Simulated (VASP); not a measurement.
# Zr2Si (P6/mmm) in VASP: single point with PBE

Aim: the single point of Zr2Si with PBE.

All numbers are computed with VASP 6.6.1; they aren't measurements. Logs are shortened: lines on timing, memory, paths and dates and some standing lists are left out, and cuts for length are marked.

## Step 1: The cell of the first run

It takes space group P6/mmm (No. 191, hexagonal). The conventional cell has a = 4.764 Å, b = 4.764 Å, c = 2.889 Å, α = 90.00°, β = 90.00°, γ = 120.00°. Within 3.6 Å of Zr (site symmetry -6m2) lie 5 Zr at 2.75 to 2.89 Å and 6 Si at 3.11 Å. Within 3.8 Å of Si (site symmetry 6/mmm) lie 2 Si at 2.89 Å and 12 Zr at 3.11 Å.

## Step 2: Single point, PBE

The input, INCAR:

```
ALGO = Normal ; EDIFF = 1E-6
ENCUT = 500 ; GGA = PE
GGA_COMPAT = F ; ISIF = 2
ISMEAR = 0 ; ISYM = 0
LASPH = T ; LCHARG = F
LREAL = F ; LWAVE = F
NBANDS = 21 ; NELM = 120
PREC = Accurate ; SIGMA = 0.1
```

The input, KPOINTS:

```
Automatic mesh
0
Gamma
  12 12 16
  0.5 0.5 0.5
```

The input, POSCAR:

```
Zr2Si
1.0
    4.7638364401      0.0000000000      0.0000000000
   -2.3819182201      4.1256033766      0.0000000000
    0.0000000000      0.0000000000      2.8894997489
Zr Si
2 1
Direct
    0.3333333333      0.6666666667      0.5000000000
    0.6666666667      0.3333333333      0.5000000000
    0.0000000000      0.0000000000      0.0000000000
```

Potentials or basis: VASP PAW PBE potentials, release 64 (Zr_sv, Si).

The run is started by

```sh
> cat potpaw_PBE.64/Zr_sv/POTCAR potpaw_PBE.64/Si/POTCAR > POTCAR
> mpirun -np 1 vasp_std > vasp.out
```

OUTCAR:

```text
EDIFF = 1E-6
   ENCUT = 500
   GGA = PE
   ISIF = 2
   ISMEAR = 0
   ISYM = 0
   LASPH = T
   LREAL = F
   NELM = 120
   PREC = Accurate

 ion  position               nearest neighbor table
   1  0.333  0.667  0.500-   2 2.75   2 2.75   2 2.75   3 3.11   3 3.11   3 3.11   3 3.11   3 3.11
                             3 3.11
   2  0.667  0.333  0.500-   1 2.75   1 2.75   1 2.75   3 3.11   3 3.11   3 3.11   3 3.11   3 3.11
                             3 3.11
   3  0.000  0.000  0.000-   1 3.11   2 3.11   1 3.11   2 3.11   2 3.11   2 3.11   1 3.11   1 3.11
                             2 3.11   2 3.11   1 3.11   1 3.11

IMPORTANT INFORMATION: All symmetrisations will be switched off!
NOSYMM: (Re-)initialisation of all symmetry stuff for point group C_1.

----------------------------------------------------------------------------------------

                                     Primitive cell

  volume of cell :      56.7894

  direct lattice vectors                    reciprocal lattice vectors
     4.763836440  0.000000000  0.000000000     0.209914848  0.121194394  0.000000000
    -2.381918220  4.125603377  0.000000000     0.000000000  0.242388787  0.000000000
     0.000000000  0.000000000  2.889499749     0.000000000  0.000000000  0.346080667

  length of vectors
     4.763836440  4.763836440  2.889499749     0.242388787  0.242388787  0.346080667

  position of ions in fractional coordinates (direct lattice)
     0.333333333  0.666666667  0.500000000
     0.666666667  0.333333333  0.500000000
     0.000000000  0.000000000  0.000000000

  ion indices of the primitive-cell ions
   primitive index   ion index
                 1           1
                 2           2
                 3           3

----------------------------------------------------------------------------------------

 KPOINTS: Automatic mesh

Automatic generation of k-mesh.
 Grid dimensions read from file:
 generate k-points for:   12   12   16

 Generating k-lattice:

  Cartesian coordinates                     Fractional coordinates (reciprocal lattice)
     0.017492904  0.010099533  0.000000000     0.083333333  0.000000000  0.000000000
     0.000000000  0.020199066  0.000000000     0.000000000  0.083333333  0.000000000
     0.000000000  0.000000000  0.021630042     0.000000000  0.000000000  0.062500000

  Length of vectors
     0.020199066  0.020199066  0.021630042

  Shift w.r.t. Gamma in fractional coordinates (k-lattice)
     0.500000000  0.500000000  0.500000000

 Subroutine IBZKPT returns following result:
 ===========================================

 Found   3456 irreducible k-points:

 Following reciprocal coordinates:
            Coordinates               Weight
  0.041667  0.041667  0.031250      2.000000
 -0.041667  0.083333  0.031250      2.000000
 -0.083333  0.041667  0.031250      2.000000
 -0.041667 -0.041667  0.031250      2.000000
  0.041667 -0.083333  0.031250      2.000000
  0.083333 -0.041667  0.031250      2.000000
[... 16 lines left out ...]
  0.041667 -0.250000  0.031250      2.000000
  0.250000 -0.208333  0.031250      2.000000
 [... further k-points ...]
   k-points           NKPTS =   3456   k-points in BZ     NKDIM =   3456   number of bands    NBANDS=     21
   number of dos      NEDOS =    301   number of ions     NIONS =      3
   total plane-waves  NPLWV =  31104
   dimension x,y,z NGX =    36 NGY =   36 NGZ =   24
   dimension x,y,z NGXF=    72 NGYF=   72 NGZF=   48
   ions per type =               2   1
   NGX,Y,Z   is equivalent  to a cutoff of  12.56, 12.56, 13.81 a.u.
   NGXF,Y,Z  is equivalent  to a cutoff of  25.13, 25.13, 27.62 a.u.
 SYSTEM =  unknown system
   PREC   = accura    normal or accurate (medium, high low for compatibility)
   ISTART =      0    job   : 0-new  1-cont  2-samecut
   ICHARG =      2    charge: 1-file 2-atom 10-const
   ISPIN  =      1    spin polarized calculation?
   LNONCOLLINEAR =      F non collinear calculations
   LSORBIT =      F    spin-orbit coupling
   LASPH  =      T    aspherical Exc in radial PAW
   ENCUT  =  500.0 eV  36.75 Ry    6.06 a.u.   8.69  8.69  5.27*2*pi/ulx,y,z
   NELM   =    120;   NELMIN=  2; NELMDL= -5     # of ELM steps
   EDIFF  = 0.1E-05   stopping-criterion for ELM
   LREAL  =      F    real-space projection
   EDIFFG = 0.1E-04   stopping-criterion for IOM
   NSW    =      0    number of steps for IOM
   IBRION =     -1    ionic relax: 0-MD 1-quasi-New 2-CG
   NFREE  =      0    steps in history (QN), initial steepest desc. (CG)
   ISIF   =      2    stress and relaxation
   ISYM   =      0    0-nonsym 1-usesym 2-fastsym
   POTIM  = 0.5000    time-step for ionic-motion
   TEBEG  =    0.0;   TEEND  =   0.0 temperature during run
   PSTRESS=    0.0 pullay stress
   NELECT =      28.0000    total number of electrons
   NUPDOWN=      -1.0000    fix difference up-down
   EMIN   =  10.00;   EMAX   =-10.00  energy-range for DOS
   EFERMI =   0.00;   METHOD = LEGACY
   ISMEAR =     0;   SIGMA  =   0.10  broadening in eV -4-tet -1-fermi 0-gaus
   EFERMI_NEDOS =   21; number of points for ismear=-14 and -15
   IALGO  =     38    algorithm
   IMIX   =      4    mixing-type and parameters
     AMIX     =   0.40;   BMIX     =  1.00
     AMIX_MAG =   1.60;   BMIX_MAG =  1.00
  volume/ion in A,a.u.               =      18.93       127.74
  Fermi-wavevector in a.u.,A,eV,Ry     =   1.293318  2.444016 22.758062  1.672670
  Thomas-Fermi vector in A             =   2.424971
   LORBIT       =      0    0 simple, 1 ext, 2 COOP (PROOUT), +10 PAW based schemes
   GGA     = PE    functional components
   LHFCALC =     F    Hartree Fock is set to
   AEXX    =    0.0000 exact exchange contribution
   IVDW    =     0    specifies the selected vdW correction
   LEPSILON=     F    determine dielectric tensor
   LRPA    =     F    only Hartree local field effects (RPA)
 non-spin polarized calculation
 Gauss-broadening in eV      SIGMA  =   0.10
  energy-cutoff  :      500.00
  volume of cell :       56.79
 maximum number of plane-waves:      1460
   NGX = 17   NGY = 17   NGZ = 11

 number of electron      27.9999999 magnetization

 Free energy of the ion-electron system (eV)
  ---------------------------------------------------
  ext. energy  EPLUGINS =         0.00000000
  ---------------------------------------------------
  free energy    TOTEN  =       -22.34083952 eV

  energy without entropy =      -22.32764114  energy(sigma->0) =      -22.33424033

 E-fermi :  10.0349     XC(G=0): -11.4209

 val. band max:       10.0324612272   @ k =   0.2500  -0.4583   0.4063
 cond. band min:      10.0392462282   @ k =  -0.4167   0.2917   0.0938
 fundamental gap:      0.0067850010
 Fermi energy:        10.0348801364

 k-point     1 :       0.0417    0.0417    0.0312
  band No.  band energies     occupation
      1     -38.6440      2.00000
      2     -38.2640      2.00000
      3     -17.2451      2.00000
      4     -17.2279      2.00000
      5     -16.0510      2.00000
      6     -16.0432      2.00000
[... 13 lines left out ...]
     20      14.7183      0.00000
     21      14.8210      0.00000

 k-point     2 :      -0.0417    0.0833    0.0312
  band No.  band energies     occupation
      1     -38.6440      2.00000
      2     -38.2640      2.00000
      3     -17.2451      2.00000
      4     -17.2279      2.00000
      5     -16.0510      2.00000
      6     -16.0432      2.00000
[... 13 lines left out ...]
     20      14.7183      0.00000
     21      14.8210      0.00000

 k-point     3 :      -0.0833    0.0417    0.0312
  band No.  band energies     occupation
      1     -38.6440      2.00000
      2     -38.2640      2.00000
      3     -17.2451      2.00000
      4     -17.2279      2.00000
      5     -16.0510      2.00000
      6     -16.0432      2.00000
[... 13 lines left out ...]
     20      14.7183      0.00000
     21      14.8210      0.00000

 k-point     4 :      -0.0417   -0.0417    0.0312
  band No.  band energies     occupation
      1     -38.6440      2.00000
      2     -38.2640      2.00000
      3     -17.2451      2.00000
      4     -17.2279      2.00000
      5     -16.0510      2.00000
      6     -16.0432      2.00000
[... 13 lines left out ...]
     20      14.7183      0.00000
     21      14.8210      0.00000

 k-point     5 :       0.0417   -0.0833    0.0312
  band No.  band energies     occupation
      1     -38.6440      2.00000
      2     -38.2640      2.00000
      3     -17.2451      2.00000
      4     -17.2279      2.00000
      5     -16.0510      2.00000
      6     -16.0432      2.00000
[... 13 lines left out ...]
     20      14.7183      0.00000
     21      14.8210      0.00000

 k-point     6 :       0.0833   -0.0417    0.0312
  band No.  band energies     occupation
      1     -38.6440      2.00000
      2     -38.2640      2.00000
      3     -17.2451      2.00000
      4     -17.2279      2.00000
      5     -16.0510      2.00000
      6     -16.0432      2.00000
[... 13 lines left out ...]
     20      14.7183      0.00000
     21      14.8211      0.00000

 k-point     7 :       0.1250    0.0417    0.0312
  band No.  band energies     occupation
      1     -38.6301      2.00000
      2     -38.2788      2.00000
      3     -17.2655      2.00000
      4     -17.1936      2.00000
      5     -16.0812      2.00000
      6     -16.0401      2.00000
[... 13 lines left out ...]
     20      14.3479      0.00000
     21      14.6763      0.00000
[... 291 lines left out ...]
      1     -38.6064      2.00000
      2     -38.3039      2.00000
      3     -17.2951      2.00000
      4     -17.1374      2.00000
      5     -16.1421      2.00000
      6     -16.0223      2.00000
[... 13 lines left out ...]
     20      14.1785      0.00000
     21      14.6620      0.00000

 k-point    21 :      -0.2500    0.2083    0.0312
  band No.  band energies     occupation
      1     -38.6064      2.00000
      2     -38.3039      2.00000
      3     -17.2951      2.00000
      4     -17.1374      2.00000
      5     -16.1421      2.00000
      6     -16.0223      2.00000
[... 13 lines left out ...]
     20      14.1785      0.00000
     21      14.6620      0.00000

 k-point    22 :      -0.2083   -0.0417    0.0312
  band No.  band energies     occupation
      1     -38.6064      2.00000
      2     -38.3039      2.00000
      3     -17.2951      2.00000
      4     -17.1374      2.00000
      5     -16.1421      2.00000
      6     -16.0223      2.00000
[... 13 lines left out ...]
     20      14.1785      0.00000
     21      14.6620      0.00000

 k-point    23 :       0.0417   -0.2500    0.0312
  band No.  band energies     occupation
      1     -38.6064      2.00000
      2     -38.3039      2.00000
      3     -17.2951      2.00000
      4     -17.1374      2.00000
      5     -16.1421      2.00000
      6     -16.0223      2.00000
[... 13 lines left out ...]
     20      14.1785      0.00000
     21      14.6620      0.00000

 k-point    24 :       0.2500   -0.2083    0.0312
  band No.  band energies     occupation
      1     -38.6064      2.00000
      2     -38.3039      2.00000
      3     -17.2951      2.00000
      4     -17.1374      2.00000
      5     -16.1421      2.00000
      6     -16.0223      2.00000
[... 13 lines left out ...]
     20      14.1785      0.00000
     21      14.6620      0.00000

 [... further k-points ...]

------------------------ aborting loop because EDIFF is reached ----------------------------------------

  FORCE on cell =-STRESS in cart. coord.  units (eV):
  Direction    XX          YY          ZZ          XY          YZ          ZX
  --------------------------------------------------------------------------------------
  -------------------------------------------------------------------------------------
  Total       -0.0004882     -0.0004874      0.0607494      0.0000005     -0.0000000      0.0000001
  in kB       -0.0137732     -0.0137499      1.7139015      0.0000129     -0.0000007      0.0000022
  external PRESSURE =       0.5621261 kB  Pullay stress =       0.0000000 kB

 VOLUME and BASIS-vectors are now :
 -----------------------------------------------------------------------------
  energy-cutoff  :      500.00
  volume of cell :       56.79
      direct lattice vectors                 reciprocal lattice vectors
     4.763836440  0.000000000  0.000000000     0.209914848  0.121194394  0.000000000
    -2.381918220  4.125603377  0.000000000     0.000000000  0.242388787  0.000000000
     0.000000000  0.000000000  2.889499749     0.000000000  0.000000000  0.346080667

 POSITION                                       TOTAL-FORCE (eV/Angst)
 -----------------------------------------------------------------------------------
     -0.00000      2.75040      1.44475         0.000000      0.000000     -0.000000
      2.38192      1.37520      1.44475        -0.000000      0.000000      0.000000
      0.00000      0.00000      0.00000        -0.000000     -0.000000      0.000000
 -----------------------------------------------------------------------------------
    total drift:                                0.000000      0.000000     -0.000000

  FREE ENERGIE OF THE ION-ELECTRON SYSTEM (eV)
  ---------------------------------------------------
  free  energy   TOTEN  =       -22.3408395184 eV

  energy  without entropy=      -22.3276411405  energy(sigma->0) =      -22.33424033
```

Run time: 57 min. Hardware: 1 thread of Intel Xeon 8259CL, shared host; peak memory 3 GiB.

Results:

```yaml
Free_energy: -22.3408 eV
Pressure: 0.1 GPa
Band_gap_on_the_k_mesh: zero (bands 14 and 15 overlap by 1.17 eV)
```

Levels at points of the mesh, in eV from the Fermi level:
```csv
k point,band 12,band 13,band 14,band 15,band 16,band 17
"(0.04, 0.04, 0.03)",-2.37,-0.48,0.54,0.54,1.49,2.71
```
